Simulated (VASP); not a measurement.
# NbN (Fm-3m) in VASP: notebook

The runs below take NbN through single point, relaxation of cell and atoms, with PBE.

Program: VASP 6.6.1. These are calculated values, not measurements. Logs are shortened: lines on timing, memory, paths and dates and some standing lists are left out, and cuts for length are marked.

### Step 1. The cell of the first run

Symmetry: Fm-3m, No. 225, cubic system. Conventional cell: a = 4.390 Å, b = 4.390 Å, c = 4.390 Å, α = 90.00°, β = 90.00°, γ = 90.00°. Within 2.9 Å of Nb (site symmetry m-3m) lie 6 N at 2.19 Å. Within 2.9 Å of N (site symmetry m-3m) lie 6 Nb at 2.19 Å.

### Step 2. Single point, PBE

The input, INCAR:

```
ALGO = Normal
EDIFF = 1E-6
ENCUT = 600
GGA = PE
GGA_COMPAT = False
ISIF = 2
ISMEAR = 0
LASPH = True
LCHARG = False
LREAL = False
LWAVE = False
NBANDS = 16
NELM = 120
PREC = Accurate
SIGMA = 0.1
```

The input, KPOINTS:

```
k-points
0
Gamma
  8 8 8
```

The input, POSCAR:

```
NbN
1.0
    0.0000000000      2.1950000000      2.1950000000
    2.1950000000      0.0000000000      2.1950000000
    2.1950000000      2.1950000000      0.0000000000
Nb N
1 1
Direct
    0.0000000000      0.0000000000      0.0000000000
    0.5000000000      0.5000000000      0.5000000000
```

Potentials or basis: VASP PAW PBE potentials, release 64 (Nb_sv, N).

Started as:

```
$ cat potpaw_PBE.64/Nb_sv/POTCAR potpaw_PBE.64/N/POTCAR > POTCAR
$ mpirun -np 1 vasp_std > vasp.out
```

OUTCAR:

```text
EDIFF = 1E-6
   ENCUT = 600
   GGA = PE
   ISIF = 2
   ISMEAR = 0
   LASPH = True
   LREAL = False
   NELM = 120
   PREC = Accurate

 ion  position               nearest neighbor table
   1  0.000  0.000  0.000-   2 2.19   2 2.19   2 2.19   2 2.19   2 2.19   2 2.19
   2  0.500  0.500  0.500-   1 2.19   1 2.19   1 2.19   1 2.19   1 2.19   1 2.19

  LATTYP: Found a face centered cubic cell.
 ALAT       =     4.3900000000

  Lattice vectors:

 A1 = (   0.0000000000,   2.1950000000,   2.1950000000)
 A2 = (   2.1950000000,   0.0000000000,   2.1950000000)
 A3 = (   2.1950000000,   2.1950000000,   0.0000000000)

Analysis of symmetry for initial positions (statically):
=====================================================================
 Subroutine PRICEL returns:
 Original cell was already a primitive cell.

 Routine SETGRP: Setting up the symmetry group for a
 face centered cubic supercell.

 Subroutine GETGRP returns: Found 48 space group operations
 (whereof 48 operations were pure point group operations)
 out of a pool of 48 trial point group operations.

The static configuration has the point symmetry O_h .

Analysis of symmetry for dynamics (positions and initial velocities):
=====================================================================
 Subroutine PRICEL returns:
 Original cell was already a primitive cell.

 Routine SETGRP: Setting up the symmetry group for a
 face centered cubic supercell.

 Subroutine GETGRP returns: Found 48 space group operations
 (whereof 48 operations were pure point group operations)
 out of a pool of 48 trial point group operations.

The dynamic configuration has the point symmetry O_h .

 Subroutine INISYM returns: Found 48 space group operations
 (whereof 48 operations are pure point group operations),
 and found     1 'primitive' translations

----------------------------------------------------------------------------------------

                                     Primitive cell

  volume of cell :      21.1511

  direct lattice vectors                    reciprocal lattice vectors
     0.000000000  2.195000000  2.195000000    -0.227790433  0.227790433  0.227790433
     2.195000000  0.000000000  2.195000000     0.227790433 -0.227790433  0.227790433
     2.195000000  2.195000000  0.000000000     0.227790433  0.227790433 -0.227790433

  length of vectors
     3.104198769  3.104198769  3.104198769     0.394544603  0.394544603  0.394544603

  position of ions in fractional coordinates (direct lattice)
     0.000000000  0.000000000  0.000000000
     0.500000000  0.500000000  0.500000000

  ion indices of the primitive-cell ions
   primitive index   ion index
                 1           1
                 2           2

----------------------------------------------------------------------------------------

 KPOINTS: k-points

Automatic generation of k-mesh.
 Grid dimensions read from file:
 generate k-points for:    8    8    8

 Generating k-lattice:

  Cartesian coordinates                     Fractional coordinates (reciprocal lattice)
    -0.028473804  0.028473804  0.028473804     0.125000000  0.000000000  0.000000000
     0.028473804 -0.028473804  0.028473804     0.000000000  0.125000000  0.000000000
     0.028473804  0.028473804 -0.028473804     0.000000000  0.000000000  0.125000000

  Length of vectors
     0.049318075  0.049318075  0.049318075

  Shift w.r.t. Gamma in fractional coordinates (k-lattice)
     0.000000000  0.000000000  0.000000000

 Subroutine IBZKPT returns following result:
 ===========================================

 Found     29 irreducible k-points:

 Following reciprocal coordinates:
            Coordinates               Weight
  0.000000  0.000000  0.000000      1.000000
  0.125000  0.000000  0.000000      8.000000
  0.250000  0.000000  0.000000      8.000000
  0.375000  0.000000  0.000000      8.000000
  0.500000  0.000000  0.000000      4.000000
  0.125000  0.125000  0.000000      6.000000
[... 16 lines left out ...]
  0.500000  0.250000  0.125000     48.000000
 -0.375000  0.250000  0.125000     24.000000
 [... further k-points ...]
   k-points           NKPTS =     29   k-points in BZ     NKDIM =     29   number of bands    NBANDS=     16
   number of dos      NEDOS =    301   number of ions     NIONS =      2
   total plane-waves  NPLWV =  21952
   dimension x,y,z NGX =    28 NGY =   28 NGZ =   28
   dimension x,y,z NGXF=    56 NGYF=   56 NGZF=   56
   ions per type =               1   1
   NGX,Y,Z   is equivalent  to a cutoff of  15.00, 15.00, 15.00 a.u.
   NGXF,Y,Z  is equivalent  to a cutoff of  29.99, 29.99, 29.99 a.u.
 SYSTEM =  unknown system
   PREC   = accura    normal or accurate (medium, high low for compatibility)
   ISTART =      0    job   : 0-new  1-cont  2-samecut
   ICHARG =      2    charge: 1-file 2-atom 10-const
   ISPIN  =      1    spin polarized calculation?
   LNONCOLLINEAR =      F non collinear calculations
   LSORBIT =      F    spin-orbit coupling
   LASPH  =      T    aspherical Exc in radial PAW
   ENCUT  =  600.0 eV  44.10 Ry    6.64 a.u.   6.20  6.20  6.20*2*pi/ulx,y,z
   NELM   =    120;   NELMIN=  2; NELMDL= -5     # of ELM steps
   EDIFF  = 0.1E-05   stopping-criterion for ELM
   LREAL  =      F    real-space projection
   EDIFFG = 0.1E-04   stopping-criterion for IOM
   NSW    =      0    number of steps for IOM
   IBRION =     -1    ionic relax: 0-MD 1-quasi-New 2-CG
   NFREE  =      0    steps in history (QN), initial steepest desc. (CG)
   ISIF   =      2    stress and relaxation
   ISYM   =      2    0-nonsym 1-usesym 2-fastsym
   POTIM  = 0.5000    time-step for ionic-motion
   TEBEG  =    0.0;   TEEND  =   0.0 temperature during run
   PSTRESS=    0.0 pullay stress
   NELECT =      18.0000    total number of electrons
   NUPDOWN=      -1.0000    fix difference up-down
   EMIN   =  10.00;   EMAX   =-10.00  energy-range for DOS
   EFERMI =   0.00;   METHOD = LEGACY
   ISMEAR =     0;   SIGMA  =   0.10  broadening in eV -4-tet -1-fermi 0-gaus
   EFERMI_NEDOS =   21; number of points for ismear=-14 and -15
   IALGO  =     38    algorithm
   IMIX   =      4    mixing-type and parameters
     AMIX     =   0.40;   BMIX     =  1.00
     AMIX_MAG =   1.60;   BMIX_MAG =  1.00
  volume/ion in A,a.u.               =      10.58        71.37
  Fermi-wavevector in a.u.,A,eV,Ry     =   1.551391  2.931703 32.746674  2.406813
  Thomas-Fermi vector in A             =   2.655917
   LORBIT       =      0    0 simple, 1 ext, 2 COOP (PROOUT), +10 PAW based schemes
   GGA     = PE    functional components
   LHFCALC =     F    Hartree Fock is set to
   AEXX    =    0.0000 exact exchange contribution
   IVDW    =     0    specifies the selected vdW correction
   LEPSILON=     F    determine dielectric tensor
   LRPA    =     F    only Hartree local field effects (RPA)
 non-spin polarized calculation
 Gauss-broadening in eV      SIGMA  =   0.10
  energy-cutoff  :      600.00
  volume of cell :       21.15
 maximum number of plane-waves:       725
 NGX is ok and might be reduce to    28

 number of electron      17.9999999 magnetization

 Free energy of the ion-electron system (eV)
  ---------------------------------------------------
  ext. energy  EPLUGINS =         0.00000000
  ---------------------------------------------------
  free energy    TOTEN  =       -20.51183553 eV

  energy without entropy =      -20.50484356  energy(sigma->0) =      -20.50833955

 E-fermi :  14.0799     XC(G=0): -13.3917

 val. band max:       14.0460450054   @ k =  -0.2500   0.3750   0.1250
 cond. band min:      14.1173121578   @ k =   0.1250   0.1250   0.0000
 fundamental gap:      0.0712671524
 Fermi energy:        14.0798673411

 k-point     1 :       0.0000    0.0000    0.0000
  band No.  band energies     occupation
      1     -42.3720      2.00000
      2     -18.0219      2.00000
      3     -18.0219      2.00000
      4     -18.0219      2.00000
      5      -3.5973      2.00000
      6      10.6998      2.00000
[... 8 lines left out ...]
     15      23.4549      0.00000
     16      36.7617      0.00000

 k-point     2 :       0.1250    0.0000    0.0000
  band No.  band energies     occupation
      1     -42.3522      2.00000
      2     -18.1900      2.00000
      3     -18.0357      2.00000
      4     -18.0357      2.00000
      5      -3.2628      2.00000
      6       9.2817      2.00000
[... 8 lines left out ...]
     15      24.4262      0.00000
     16      34.2298      0.00000

 k-point     3 :       0.2500    0.0000    0.0000
  band No.  band energies     occupation
      1     -42.3039      2.00000
      2     -18.5771      2.00000
      3     -18.0688      2.00000
      4     -18.0688      2.00000
      5      -2.4235      2.00000
      6       7.2200      2.00000
[... 8 lines left out ...]
     15      26.1006      0.00000
     16      31.3835      0.00000

 k-point     4 :       0.3750    0.0000    0.0000
  band No.  band energies     occupation
      1     -42.2550      2.00000
      2     -18.9414      2.00000
      3     -18.1015      2.00000
      4     -18.1015      2.00000
      5      -1.4873      2.00000
      6       5.5591      2.00000
[... 8 lines left out ...]
     15      26.5962      0.00000
     16      28.0142      0.00000
[... 324 lines left out ...]
 k-point    22 :       0.3750    0.2500    0.1250
  band No.  band energies     occupation
      1     -42.2679      2.00000
      2     -18.6452      2.00000
      3     -18.2600      2.00000
      4     -18.1236      2.00000
      5      -2.2218      2.00000
      6       6.4896      2.00000
[... 8 lines left out ...]
     15      27.1826      0.00000
     16      27.9297      0.00000

 k-point    23 :       0.5000    0.2500    0.1250
  band No.  band energies     occupation
      1     -42.2287      2.00000
      2     -18.8347      2.00000
      3     -18.3564      2.00000
      4     -18.1747      2.00000
      5      -1.8374      2.00000
      6       6.1333      2.00000
[... 8 lines left out ...]
     15      26.2357      0.00000
     16      26.9874      0.00000

 k-point    24 :      -0.3750    0.2500    0.1250
  band No.  band energies     occupation
      1     -42.2124      2.00000
      2     -18.9163      2.00000
      3     -18.3812      2.00000
      4     -18.2061      2.00000
      5      -1.6842      2.00000
      6       5.9688      2.00000
[... 8 lines left out ...]
     15      26.0326      0.00000
     16      26.8934      0.00000

 [... further k-points ...]

------------------------ aborting loop because EDIFF is reached ----------------------------------------

  FORCE on cell =-STRESS in cart. coord.  units (eV):
  Direction    XX          YY          ZZ          XY          YZ          ZX
  --------------------------------------------------------------------------------------
  -------------------------------------------------------------------------------------
  Total        0.8443442      0.8443442      0.8443442      0.0000000      0.0000000      0.0000000
  in kB       63.9582464     63.9582464     63.9582464      0.0000000      0.0000000      0.0000000
  external PRESSURE =      63.9582464 kB  Pullay stress =       0.0000000 kB

 VOLUME and BASIS-vectors are now :
 -----------------------------------------------------------------------------
  energy-cutoff  :      600.00
  volume of cell :       21.15
      direct lattice vectors                 reciprocal lattice vectors
     0.000000000  2.195000000  2.195000000    -0.227790433  0.227790433  0.227790433
     2.195000000  0.000000000  2.195000000     0.227790433 -0.227790433  0.227790433
     2.195000000  2.195000000  0.000000000     0.227790433  0.227790433 -0.227790433

 POSITION                                       TOTAL-FORCE (eV/Angst)
 -----------------------------------------------------------------------------------
      0.00000      0.00000      0.00000        -0.000000      0.000000     -0.000000
      2.19500      2.19500      2.19500         0.000000     -0.000000      0.000000
 -----------------------------------------------------------------------------------
    total drift:                                0.000000      0.000000      0.000000

  FREE ENERGIE OF THE ION-ELECTRON SYSTEM (eV)
  ---------------------------------------------------
  free  energy   TOTEN  =       -20.5118355346 eV

  energy  without entropy=      -20.5048435570  energy(sigma->0) =      -20.50833955
```

It took 16 s on 1 thread of Intel Xeon 8259CL, shared host; peak memory 0.16 GiB.

Results:

```
Free energy            : -20.5118 eV
Pressure               : 6.4 GPa
Band gap on the k mesh : zero (bands 9 and 10 overlap by 3.51 eV)
```

Caveat: the cell stands under pressure.

### Step 3. Single point, PBE

This run uses another cell than the first one, of 10.80 Å³/atom.

The input, INCAR:

```
SYSTEM = NbN
  PREC = Accurate
  ENCUT = 600
  EDIFF = 1E-6
  ISMEAR = 0
  SIGMA = 0.1
  LREAL = .False.
  LASPH = .True.
  NELM = 120
  ALGO = Normal
  ISIF = 2
  LWAVE = .False.
  LCHARG = .False.
  GGA = PE
  NBANDS = 16
  GGA_COMPAT = .False.
```

The input, KPOINTS:

```
Automatic mesh
0
Gamma
  16 16 16
  0 0 0
```

The input, POSCAR:

```
NbN
1.0
    0.0000000000      2.2107216780      2.2107216780
    2.2107216780      0.0000000000      2.2107216780
    2.2107216780      2.2107216780      0.0000000000
Nb N
1 1
Direct
    0.0000000000      0.0000000000      0.0000000000
    0.5000000000      0.5000000000      0.5000000000
```

Potentials or basis: VASP PAW PBE potentials, release 64 (Nb_sv, N).

Started as:

```
$ cat potpaw_PBE.64/Nb_sv/POTCAR potpaw_PBE.64/N/POTCAR > POTCAR
$ mpirun -np 1 vasp_std > vasp.out
```

It took 70 s on 1 thread of Intel Xeon 8259CL, shared host; peak memory 0.2 GiB.

The run converged. Its results:

| Property | Result |
| --- | --- |
| Free energy | -20.5379 eV |
| Pressure | -0.7 GPa |
| Band gap on the k mesh | zero (bands 9 and 10 overlap by 3.39 eV) |

Levels at points of the mesh, in eV from the Fermi level:
```csv
k point,band 7,band 8,band 9,band 10,band 11,band 12
"(0.00, 0.00, 0.00)",-3.29,-3.29,-1.97,-1.97,-1.97,-0.15
"(0.50, 0.00, 0.00)",-6.94,-6.94,1.43,1.43,1.92,4.47
"(0.50, 0.50, 0.00)",-4.93,-3.96,-3.96,1.55,2.70,2.70
```

### Step 4. Relaxation of cell and atoms, PBE

The input, INCAR:

```
SYSTEM = NbN
ALGO = Normal
EDIFF = 1E-7
EDIFFG = -0.002
ENCUT = 600
GGA = PE
GGA_COMPAT = .FALSE.
IBRION = 2
ISIF = 3
ISMEAR = 0
LASPH = .TRUE.
LCHARG = .FALSE.
LREAL = .FALSE.
LWAVE = .FALSE.
NELM = 120
NELMIN = 4
NSW = 100
PREC = Accurate
SIGMA = 0.1
```

The input, KPOINTS:

```
k-points
0
G
  16 16 16
  0 0 0
```

The input, POSCAR:

```
NbN
1.0
    0.0000000000      2.1950000000      2.1950000000
    2.1950000000      0.0000000000      2.1950000000
    2.1950000000      2.1950000000      0.0000000000
Nb N
1 1
Direct
    0.0000000000      0.0000000000      0.0000000000
    0.5000000000      0.5000000000      0.5000000000
```

Started as:

```
$ cat potpaw_PBE.64/Nb_sv/POTCAR potpaw_PBE.64/N/POTCAR > POTCAR
$ mpirun -np 1 vasp_std > vasp.out
```

Run time: 5.5 min. Hardware: 1 thread of Intel Xeon 8259CL, shared host; peak memory 0.21 GiB.

It converged, with:

- Free energy: -20.5372 eV
- Relaxed volume: 10.78 Å³/atom
- Relaxed cell: a = 3.124 Å, b = 3.124 Å, c = 3.124 Å, α = 60.00°, β = 60.00°, γ = 60.00°
- Space group after relaxing (to 0.1 Å): Fm-3m (No. 225)
- Energy gained by relaxing: 3.9 meV/atom
- Ionic steps: 16
- Pressure after relaxing: 0.0 GPa

Step by step:
| step | energy change (eV) | largest force (eV/Å) | pressure (GPa) | volume (Å³) |
| --- | --- | --- | --- | --- |
| 1 | 0.0000 | 0.0000 | 6.21 | 21.15 |
| 2 | 0.0233 | 0.0000 | -11.10 | 22.43 |
| 3 | -0.0078 | 0.0000 | -0.07 | 21.57 |
| 4 | -0.0078 | 0.0000 | 0.05 | 21.56 |
| 5 | -0.0078 | 0.0000 | 0.05 | 21.56 |
| 6 | -0.0078 | 0.0000 | 0.04 | 21.56 |
| 7 | -0.0078 | 0.0000 | 0.04 | 21.56 |
| 8 | -0.0078 | 0.0000 | 0.04 | 21.56 |
| 9 | -0.0078 | 0.0000 | 0.04 | 21.56 |
| 10 | -0.0078 | 0.0000 | 0.04 | 21.56 |
| 11 | -0.0078 | 0.0000 | 0.04 | 21.56 |
| 12 | -0.0078 | 0.0000 | 0.04 | 21.56 |
| 13 | -0.0078 | 0.0000 | 0.04 | 21.56 |
| 14 | -0.0078 | 0.0000 | 0.04 | 21.56 |
| 15 | -0.0078 | 0.0000 | 0.03 | 21.56 |
| 16 | -0.0078 | 0.0000 | 0.03 | 21.56 |

Final structure:
```yaml
crystal:
  lattice:
    - [0.00000, 2.20915, 2.20915]
    - [2.20915, 0.00000, 2.20915]
    - [2.20915, 2.20915, 0.00000]
  atoms:
    - { symbol: Nb, position: [0.00000, 0.00000, 0.00000] }
    - { symbol: N, position: [0.50000, 0.50000, 0.50000] }
```

Levels at points of the mesh, in eV from the Fermi level:
```tsv
k point	band 7	band 8	band 9	band 10	band 11	band 12
(0.00, 0.00, 0.00)	-3.29	-3.29	-1.97	-1.97	-1.97	-0.15
(0.50, 0.00, 0.00)	-6.95	-6.95	1.43	1.43	1.93	4.47
(0.50, 0.50, 0.00)	-4.95	-3.97	-3.97	1.55	2.71	2.71
```

Caveat: the highest band is partly filled, so the run has too few bands.

### Step 5. Summary

| task | cell | k mesh | gap on the mesh (eV) | pressure (GPa) |
| --- | --- | --- | --- | --- |
| single point | a = 3.104 Å, angles 60.0°, 2 atoms | 8 × 8 × 8 | none | 6.4 |
| single point | a = 3.126 Å, angles 60.0°, 2 atoms | 16 × 16 × 16 | none | -0.7 |
| relaxation of cell and atoms | relaxed from a = 3.104 Å, angles 60.0°, 2 atoms | 16 × 16 × 16 | - | 0.0 |

Alike in all rows: level PBE; potentials or basis VASP PAW PBE potentials, release 64 (Nb_sv, N); no spin polarisation; cutoff (eV) 600; smearing gaussian 0.1 eV.

Caveats: the cell stands under pressure (at least some runs); the highest band is partly filled, so the run has too few bands (at least some runs).

Total energies depend on the potentials used, so only differences within one code and one set of settings carry meaning.

The gap in the log of VASP goes by the Fermi energy; the results here count the filled bands.